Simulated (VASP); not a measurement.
# Mn (P6_3/mmc) in VASP: notebook

The runs below take Mn through single point, with revPBE.

Everything below comes from runs of VASP 6.6.1. Logs are shortened: lines on timing, memory, paths and dates and some standing lists are left out, and cuts for length are marked.

## 1. The cell of the first run

It takes space group P6_3/mmc (No. 194, hexagonal). Conventional cell: a = 2.462 Å, b = 2.462 Å, c = 3.979 Å, α = 90.00°, β = 90.00°, γ = 120.00°. Mn (site symmetry -6m2) has 12 Mn at 2.45 to 2.46 Å within 3.2 Å.

## 2. Single point, revPBE (volume scaled by 0.96)

INCAR reads:

```
SYSTEM = Mn
PREC = Accurate
ENCUT = 520
EDIFF = 1E-6
ISMEAR = -1
SIGMA = 0.1
LREAL = .FALSE.
LASPH = .TRUE.
NELM = 100
ALGO = Normal
ISIF = 2
LWAVE = .FALSE.
LCHARG = .FALSE.
GGA = RE
NBANDS = 20
```

KPOINTS reads:

```
regular mesh
0
G
  16 16 9
  0 0 0
```

POSCAR reads:

```
Mn
1.0
    2.4616306435      0.0000000000      0.0000000000
   -1.2308153217      2.1318346720      0.0000000000
    0.0000000000      0.0000000000      3.9794872100
Mn
2
Direct
    0.3333333333      0.6666666667      0.2500000000
    0.6666666667      0.3333333333      0.7500000000
```

Potentials or basis: VASP PAW PBE potentials, release 64 (Mn_pv).

Run with:

```bash
$ cat potpaw_PBE.64/Mn_pv/POTCAR > POTCAR
$ mpirun -np 1 vasp_std > vasp.out
```

OUTCAR:

```text
SYSTEM = Mn
   PREC = Accurate
   ENCUT = 520
   EDIFF = 1E-6
   ISMEAR = -1
   LREAL = .FALSE.
   LASPH = .TRUE.
   NELM = 100
   ISIF = 2
   GGA = RE

 ion  position               nearest neighbor table
   1  0.333  0.667  0.250-   2 2.45   2 2.45   2 2.45   2 2.45   2 2.45   2 2.45
   2  0.667  0.333  0.750-   1 2.45   1 2.45   1 2.45   1 2.45   1 2.45   1 2.45

  LATTYP: Found a hexagonal cell.
 ALAT       =     2.4616306435
 C/A-ratio  =     1.6166061389

  Lattice vectors:

 A1 = (   2.4616306435,   0.0000000000,   0.0000000000)
 A2 = (  -1.2308153217,   2.1318346720,   0.0000000000)
 A3 = (   0.0000000000,   0.0000000000,   3.9794872100)

Analysis of symmetry for initial positions (statically):
=====================================================================
 Subroutine PRICEL returns:
 Original cell was already a primitive cell.

 Routine SETGRP: Setting up the symmetry group for a
 hexagonal supercell.

 Subroutine GETGRP returns: Found 24 space group operations
 (whereof 12 operations were pure point group operations)
 out of a pool of 24 trial point group operations.

The static configuration has the point symmetry D_3d.
 The point group associated with its full space group is D_6h.

Analysis of symmetry for dynamics (positions and initial velocities):
=====================================================================
 Subroutine PRICEL returns:
 Original cell was already a primitive cell.

 Routine SETGRP: Setting up the symmetry group for a
 hexagonal supercell.

 Subroutine GETGRP returns: Found 24 space group operations
 (whereof 12 operations were pure point group operations)
 out of a pool of 24 trial point group operations.

The dynamic configuration has the point symmetry D_3d.
 The point group associated with its full space group is D_6h.

 Subroutine INISYM returns: Found 24 space group operations
 (whereof 12 operations are pure point group operations),
 and found     1 'primitive' translations

----------------------------------------------------------------------------------------

                                     Primitive cell

  volume of cell :      20.8835

  direct lattice vectors                    reciprocal lattice vectors
     2.461630643  0.000000000  0.000000000     0.406234787  0.234539764  0.000000000
    -1.230815322  2.131834672  0.000000000     0.000000000  0.469079527  0.000000000
     0.000000000  0.000000000  3.979487210     0.000000000  0.000000000  0.251288658

  length of vectors
     2.461630643  2.461630643  3.979487210     0.469079527  0.469079527  0.251288658

  position of ions in fractional coordinates (direct lattice)
     0.333333333  0.666666667  0.250000000
     0.666666667  0.333333333  0.750000000

  ion indices of the primitive-cell ions
   primitive index   ion index
                 1           1
                 2           2

----------------------------------------------------------------------------------------

 KPOINTS: regular mesh

Automatic generation of k-mesh.
 Grid dimensions read from file:
 generate k-points for:   16   16    9

 Generating k-lattice:

  Cartesian coordinates                     Fractional coordinates (reciprocal lattice)
     0.025389674  0.014658735  0.000000000     0.062500000  0.000000000  0.000000000
     0.000000000  0.029317470  0.000000000     0.000000000  0.062500000  0.000000000
     0.000000000  0.000000000  0.027920962     0.000000000  0.000000000  0.111111111

  Length of vectors
     0.029317470  0.029317470  0.027920962

  Shift w.r.t. Gamma in fractional coordinates (k-lattice)
     0.000000000  0.000000000  0.000000000

 Subroutine IBZKPT returns following result:
 ===========================================

 Found    150 irreducible k-points:

 Following reciprocal coordinates:
            Coordinates               Weight
  0.000000  0.000000  0.000000      1.000000
  0.062500 -0.000000  0.000000      6.000000
  0.125000 -0.000000  0.000000      6.000000
  0.187500 -0.000000  0.000000      6.000000
  0.250000 -0.000000  0.000000      6.000000
  0.312500  0.000000  0.000000      6.000000
[... 16 lines left out ...]
  0.187500  0.187500  0.000000      6.000000
  0.250000  0.187500  0.000000     12.000000
 [... further k-points ...]
   k-points           NKPTS =    150   k-points in BZ     NKDIM =    150   number of bands    NBANDS=     20
   number of dos      NEDOS =    301   number of ions     NIONS =      2
   total plane-waves  NPLWV =   9720
   dimension x,y,z NGX =    18 NGY =   18 NGZ =   30
   dimension x,y,z NGXF=    36 NGYF=   36 NGZF=   60
   ions per type =               2
   NGX,Y,Z   is equivalent  to a cutoff of  12.16, 12.16, 12.53 a.u.
   NGXF,Y,Z  is equivalent  to a cutoff of  24.31, 24.31, 25.07 a.u.
 SYSTEM =  Mn
   PREC   = accura    normal or accurate (medium, high low for compatibility)
   ISTART =      0    job   : 0-new  1-cont  2-samecut
   ICHARG =      2    charge: 1-file 2-atom 10-const
   ISPIN  =      1    spin polarized calculation?
   LNONCOLLINEAR =      F non collinear calculations
   LSORBIT =      F    spin-orbit coupling
   LASPH  =      T    aspherical Exc in radial PAW
   ENCUT  =  520.0 eV  38.22 Ry    6.18 a.u.   4.58  4.58  7.40*2*pi/ulx,y,z
   NELM   =    100;   NELMIN=  2; NELMDL= -5     # of ELM steps
   EDIFF  = 0.1E-05   stopping-criterion for ELM
   LREAL  =      F    real-space projection
   EDIFFG = 0.1E-04   stopping-criterion for IOM
   NSW    =      0    number of steps for IOM
   IBRION =     -1    ionic relax: 0-MD 1-quasi-New 2-CG
   NFREE  =      0    steps in history (QN), initial steepest desc. (CG)
   ISIF   =      2    stress and relaxation
   ISYM   =      2    0-nonsym 1-usesym 2-fastsym
   POTIM  = 0.5000    time-step for ionic-motion
   TEBEG  =    0.0;   TEEND  =   0.0 temperature during run
   PSTRESS=    0.0 pullay stress
   NELECT =      26.0000    total number of electrons
   NUPDOWN=      -1.0000    fix difference up-down
   EMIN   =  10.00;   EMAX   =-10.00  energy-range for DOS
   EFERMI =   0.00;   METHOD = LEGACY
   ISMEAR =    -1;   SIGMA  =   0.10  broadening in eV -4-tet -1-fermi 0-gaus
   EFERMI_NEDOS =   21; number of points for ismear=-14 and -15
   IALGO  =     38    algorithm
   IMIX   =      4    mixing-type and parameters
     AMIX     =   0.40;   BMIX     =  1.00
     AMIX_MAG =   1.60;   BMIX_MAG =  1.00
  volume/ion in A,a.u.               =      10.44        70.46
  Fermi-wavevector in a.u.,A,eV,Ry     =   1.761157  3.328104 42.200843  3.101674
  Thomas-Fermi vector in A             =   2.829782
   LORBIT       =      0    0 simple, 1 ext, 2 COOP (PROOUT), +10 PAW based schemes
   GGA     = RE    functional components
   LHFCALC =     F    Hartree Fock is set to
   AEXX    =    0.0000 exact exchange contribution
   IVDW    =     0    specifies the selected vdW correction
   LEPSILON=     F    determine dielectric tensor
   LRPA    =     F    only Hartree local field effects (RPA)
 non-spin polarized calculation
  energy-cutoff  :      520.00
  volume of cell :       20.88
 maximum number of plane-waves:       578
   NGX =  9   NGY =  9   NGZ = 15

 number of electron      26.0000026 magnetization

 Free energy of the ion-electron system (eV)
  ---------------------------------------------------
  ext. energy  EPLUGINS =         0.00000000
  ---------------------------------------------------
  free energy    TOTEN  =       -17.03918571 eV

  energy without entropy =      -16.94859361  energy(sigma->0) =      -16.99388966

 E-fermi :  10.8716     XC(G=0): -14.1048

 val. band max:       10.8697700822   @ k =   0.1250  -0.0000   0.1111
 cond. band min:      10.8788772156   @ k =   0.3125   0.1250   0.4444
 fundamental gap:      0.0091071334
 Fermi energy:        10.8716261587

 k-point     1 :       0.0000    0.0000    0.0000
  band No.  band energies     occupation
      1     -37.4970      2.00000
      2     -36.7788      2.00000
      3     -36.7788      2.00000
      4     -36.6646      2.00000
      5     -36.6646      2.00000
      6     -36.6475      2.00000
[... 12 lines left out ...]
     19      20.5046      0.00000
     20      31.7739      0.00000

 k-point     2 :       0.0625   -0.0000    0.0000
  band No.  band energies     occupation
      1     -37.4863      2.00000
      2     -36.8022      2.00000
      3     -36.7863      2.00000
      4     -36.6889      2.00000
      5     -36.6680      2.00000
      6     -36.6515      2.00000
[... 12 lines left out ...]
     19      20.5030      0.00000
     20      31.5496      0.00000

 k-point     3 :       0.1250   -0.0000    0.0000
  band No.  band energies     occupation
      1     -37.4551      2.00000
      2     -36.8690      2.00000
      3     -36.8074      2.00000
      4     -36.7576      2.00000
      5     -36.6780      2.00000
      6     -36.6637      2.00000
[... 12 lines left out ...]
     19      20.5035      0.00000
     20      30.3901      0.00000

 k-point     4 :       0.1875   -0.0000    0.0000
  band No.  band energies     occupation
      1     -37.4060      2.00000
      2     -36.9697      2.00000
      3     -36.8582      2.00000
      4     -36.8382      2.00000
      5     -36.6938      2.00000
      6     -36.6843      2.00000
[... 12 lines left out ...]
     19      20.5176      0.00000
     20      28.2011      0.00000

 k-point     5 :       0.2500   -0.0000    0.0000
  band No.  band energies     occupation
      1     -37.3432      2.00000
      2     -37.0892      2.00000
      3     -36.9738      2.00000
      4     -36.8734      2.00000
      5     -36.7133      2.00000
      6     -36.7132      2.00000
[... 12 lines left out ...]
     19      20.5377      0.00000
     20      25.8025      0.00000
[... 353 lines left out ...]
      6     -36.8210      2.00000
[... 12 lines left out ...]
     19      22.4667      0.00000
     20      23.3179      0.00000

 k-point    22 :       0.4375    0.1250    0.0000
  band No.  band energies     occupation
      1     -37.3756      2.00000
      2     -37.2367      2.00000
      3     -37.0965      2.00000
      4     -37.0123      2.00000
      5     -36.8651      2.00000
      6     -36.8265      2.00000
[... 12 lines left out ...]
     19      23.2834      0.00000
     20      23.7757      0.00000

 k-point    23 :       0.1875    0.1875    0.0000
  band No.  band energies     occupation
      1     -37.2553      2.00000
      2     -37.1488      2.00000
      3     -37.1438      2.00000
      4     -36.9127      2.00000
      5     -36.8000      2.00000
      6     -36.7595      2.00000
[... 12 lines left out ...]
     19      20.8466      0.00000
     20      24.5779      0.00000

 k-point    24 :       0.2500    0.1875    0.0000
  band No.  band energies     occupation
      1     -37.2373      2.00000
      2     -37.1879      2.00000
      3     -37.1825      2.00000
      4     -36.9679      2.00000
      5     -36.8423      2.00000
      6     -36.8003      2.00000
[... 12 lines left out ...]
     19      20.8667      0.00000
     20      22.9304      0.00000

 [... further k-points ...]
[... 5 lines left out ...]
  --------------------------------------------------------------------------------------
  -------------------------------------------------------------------------------------
  Total        1.5643708      1.5643708      1.5541534      0.0000000      0.0000000      0.0000000
  in kB      120.0181009    120.0181009    119.2342262      0.0000000      0.0000000      0.0000000
  external PRESSURE =     119.7568093 kB  Pullay stress =       0.0000000 kB

 VOLUME and BASIS-vectors are now :
 -----------------------------------------------------------------------------
  energy-cutoff  :      520.00
  volume of cell :       20.88
      direct lattice vectors                 reciprocal lattice vectors
     2.461630643  0.000000000  0.000000000     0.406234787  0.234539764  0.000000000
    -1.230815322  2.131834672  0.000000000     0.000000000  0.469079527  0.000000000
     0.000000000  0.000000000  3.979487210     0.000000000  0.000000000  0.251288658

 POSITION                                       TOTAL-FORCE (eV/Angst)
 -----------------------------------------------------------------------------------
     -0.00000      1.42122      0.99487         0.000000      0.000000      0.000000
      1.23082      0.71061      2.98462        -0.000000     -0.000000      0.000000
 -----------------------------------------------------------------------------------
    total drift:                               -0.000000      0.000000     -0.000000

  FREE ENERGIE OF THE ION-ELECTRON SYSTEM (eV)
  ---------------------------------------------------
  free  energy   TOTEN  =       -17.0391857057 eV

  energy  without entropy=      -16.9485936145  energy(sigma->0) =      -16.99388966
```

It took 28 s on 1 thread of AMD EPYC 9R45 (Zen 5), shared host; peak memory 0.13 GiB.

Results:

| Item | Value |
| --- | --- |
| Free energy | -17.0392 eV |
| Pressure | 12.0 GPa |
| Band gap on the k mesh | zero (band 13 reaches 11.89 eV, above the bottom of band 14 at 9.86 eV) |

Stress tensor (GPa, compression positive):
```
12.00  0.00  0.00
 0.00 12.00  0.00
 0.00  0.00 11.92
```

Caveat: the cell differs from its parent crystal (volume scaled by 0.96); the PAW data sets were made with another functional, which shifts forces and pressure a little; the run has no spin polarisation. Spin polarisation is off, so any magnetic state and its effect on volume and gap are missing.

## 3. Single point, revPBE

This run uses another cell than the first one, of 10.88 Å³/atom, 1.042 times its volume.

INCAR reads:

```
PREC = Accurate ; ENCUT = 520
EDIFF = 1E-7 ; ISMEAR = -1
SIGMA = 0.1 ; LREAL = False
LASPH = True ; NELM = 60
ALGO = Normal ; ISIF = 2
LWAVE = False ; LCHARG = True
GGA = RE ; LELF = True
LVHAR = True ; NBANDS = 20
```

KPOINTS reads:

```
regular mesh
0
Gamma
  16 16 9
```

POSCAR reads:

```
Mn
1.0
    2.4953558020      0.0000000000      0.0000000000
   -1.2476779010      2.1610415160      0.0000000000
    0.0000000000      0.0000000000      4.0340075083
Mn
2
Direct
    0.3333333333      0.6666666667      0.2500000000
    0.6666666667      0.3333333333      0.7500000000
```

Potentials or basis: VASP PAW PBE potentials, release 64 (Mn_pv).

Run with:

```bash
$ cat potpaw_PBE.64/Mn_pv/POTCAR > POTCAR
$ mpirun -np 1 vasp_std > vasp.out
```

Run time: 32 s. Hardware: 1 thread of AMD EPYC 9R45 (Zen 5), shared host; peak memory 0.14 GiB.

It converged, with:

```yaml
Free_energy: -17.0711 eV
Pressure: 0.0 GPa
Band_gap_on_the_k_mesh: zero (band 13 reaches 11.26 eV, above the bottom of band 14 at 9.34 eV)
```

Stress tensor (GPa, compression positive):
```
 0.09  0.00  0.00
 0.00  0.09  0.00
 0.00  0.00 -0.05
```

Levels at points of the mesh, in eV from the Fermi level:
```
           k point  band 9  band 10  band 11  band 12  band 13  band 14  band 15  band 16  band 17  band 18
(0.00, 0.00, 0.00)   -0.94    -0.93    -0.93    -0.47    -0.47     0.04     0.04     0.71     1.58     1.58
(0.50, 0.00, 0.00)   -3.62    -1.36    -1.14    -0.91    -0.41     1.77     1.92     1.98     3.51     5.59
```

Caveat: the PAW data sets were made with another functional, which shifts forces and pressure a little; the run has no spin polarisation. Spin polarisation is off, so any magnetic state and its effect on volume and gap are missing.

## 4. Single point, revPBE (volume scaled by 1.04)

INCAR reads:

```
SYSTEM = Mn
PREC = Accurate
ENCUT = 520
EDIFF = 1E-7
ISMEAR = -1
SIGMA = 0.1
LREAL = .False.
LASPH = .True.
NELM = 80
ALGO = Normal
ISIF = 2
LWAVE = .False.
LCHARG = .False.
GGA = RE
NBANDS = 20
```

KPOINTS reads:

```
regular mesh
0
Gamma
  16 16 9
  0 0 0
```

POSCAR reads:

```
Mn
1.0
    2.5281931967      0.0000000000      0.0000000000
   -1.2640965983      2.1894795340      0.0000000000
    0.0000000000      0.0000000000      4.0870926421
Mn
2
Direct
    0.3333333333      0.6666666667      0.2500000000
    0.6666666667      0.3333333333      0.7500000000
```

Run with:

```bash
$ cat potpaw_PBE.64/Mn_pv/POTCAR > POTCAR
$ mpirun -np 1 vasp_std > vasp.out
```

Run time: 35 s. Hardware: 1 thread of AMD EPYC 9R45 (Zen 5), shared host; peak memory 0.14 GiB.

Results (log left out):

| Quantity | Value |
| --- | --- |
| Free energy | -17.0449 eV |
| Pressure | -9.5 GPa |
| Band gap on the k mesh | zero (band 13 reaches 10.67 eV, above the bottom of band 14 at 8.86 eV) |

Stress tensor (GPa, compression positive):
```
-9.47  0.00  0.00
 0.00 -9.47  0.00
 0.00  0.00 -9.68
```

Levels at points of the mesh, in eV from the Fermi level:
```tsv
k point	band 11	band 12	band 13	band 14	band 15	band 16
(0.00, 0.00, 0.00)	-0.88	-0.44	-0.44	0.04	0.04	0.66
(0.50, 0.00, 0.00)	-1.07	-0.87	-0.39	1.67	1.82	1.87
```

Caveat: the cell differs from its parent crystal (volume scaled by 1.04); the PAW data sets were made with another functional, which shifts forces and pressure a little; the run has no spin polarisation. Spin polarisation is off, so any magnetic state and its effect on volume and gap are missing.

## 5. Single point, revPBE (volume scaled by 1.08)

INCAR reads:

```
PREC     = Accurate       # precision mode
ENCUT    = 520            # plane-wave cutoff, eV
EDIFF    = 1E-7           # SCF threshold, eV
ISMEAR   = -1             # smearing method
SIGMA    = 0.1            # smearing width, eV
LREAL    = False          # projectors in reciprocal space
LASPH    = True           # aspherical terms in the spheres
NELM     = 80             # most SCF steps
ALGO     = Normal         # electronic algorithm
ISIF     = 2              # what is computed and relaxed
LWAVE    = False          # write WAVECAR
LCHARG   = False          # write CHGCAR
GGA      = RE             # functional
NBANDS   = 20             # bands
```

KPOINTS reads:

```
Automatic mesh
0
Gamma
  16 16 9
```

POSCAR reads:

```
Mn
1.0
    2.5601990399      0.0000000000      0.0000000000
   -1.2800995199      2.2171974073      0.0000000000
    0.0000000000      0.0000000000      4.1388334847
Mn
2
Direct
    0.3333333333      0.6666666667      0.2500000000
    0.6666666667      0.3333333333      0.7500000000
```

Run with:

```bash
$ cat potpaw_PBE.64/Mn_pv/POTCAR > POTCAR
$ mpirun -np 1 vasp_std > vasp.out
```

It took 34 s on 1 thread of AMD EPYC 9R45 (Zen 5), shared host; peak memory 0.14 GiB.

It converged, with:

| Item | Value |
| --- | --- |
| Free energy | -16.9720 eV |
| Pressure | -17.2 GPa |
| Band gap on the k mesh | zero (band 13 reaches 10.13 eV, above the bottom of band 14 at 8.41 eV) |

Stress tensor (GPa, compression positive):
```
-17.11   0.00   0.00
  0.00 -17.11   0.00
  0.00   0.00 -17.37
```

Levels at points of the mesh, in eV from the Fermi level:
```
           k point  band 9  band 10  band 11  band 12  band 13  band 14  band 15  band 16  band 17  band 18
(0.00, 0.00, 0.00)   -0.84    -0.83    -0.83    -0.42    -0.42     0.04     0.04     0.62     1.41     1.41
(0.50, 0.00, 0.00)   -3.24    -1.30    -1.01    -0.83    -0.38     1.58     1.72     1.77     3.17     5.07
```

Caveat: the cell differs from its parent crystal (volume scaled by 1.08); the PAW data sets were made with another functional, which shifts forces and pressure a little; the run has no spin polarisation. Spin polarisation is off, so any magnetic state and its effect on volume and gap are missing.

## 6. Overview

```tsv
cell	gap on the mesh (eV)	pressure (GPa)
a = 2.462, b = 2.462, c = 3.979 Å, angles 90.0, 90.0, 120.0°, 2 atoms	none	12.0
a = 2.495, b = 2.495, c = 4.034 Å, angles 90.0, 90.0, 120.0°, 2 atoms	none	0.0
a = 2.528, b = 2.528, c = 4.087 Å, angles 90.0, 90.0, 120.0°, 2 atoms	none	-9.5
a = 2.560, b = 2.560, c = 4.139 Å, angles 90.0, 90.0, 120.0°, 2 atoms	none	-17.2
```

Alike in all rows: task single point; level revPBE; potentials or basis VASP PAW PBE potentials, release 64 (Mn_pv); no spin polarisation; k mesh 16 × 16 × 9; cutoff (eV) 520; smearing fermi-dirac 0.1 eV.

Caveats: the PAW data sets were made with another functional, which shifts forces and pressure a little; the run has no spin polarisation.

Total energies depend on the potentials used, so only differences within one code and one set of settings carry meaning.
